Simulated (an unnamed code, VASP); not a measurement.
# TiO2: VASP beside the unnamed code

```
Ti O
1.0
     1.49733    0.86448    6.98154
    -1.49733    0.86448    6.98154
     0.00000   -1.72897    6.98154
Ti O
1 2
Cartesian
  0.0100 0.0000 0.0000
  0.0000 0.0000 12.9955
  0.0000 0.0000 7.9492
```

Alike in both runs: task single point; functional PBEsol; dispersion D3(BJ); k mesh 8 × 8 × 8; no spin polarisation.

|  | VASP | unnamed code |
| --- | --- | --- |
| version | VASP 6.6.1 | unnamed code |
| potentials or method | VASP PAW PBE potentials, release 64 (Ti_sv, O), cutoff 520 eV | plane waves, PAW |
| occupations | gaussian, width 0.01 eV | fixed |
| valence electrons in the cell | 24 | 24 |

|  | VASP | unnamed code | unnamed code less VASP |
| --- | --- | --- | --- |
| gap on the k mesh at the Fermi level (eV) | 2.66 | 2.68 | +0.025 |

VASP's potentials were made for PBE, not for PBEsol.
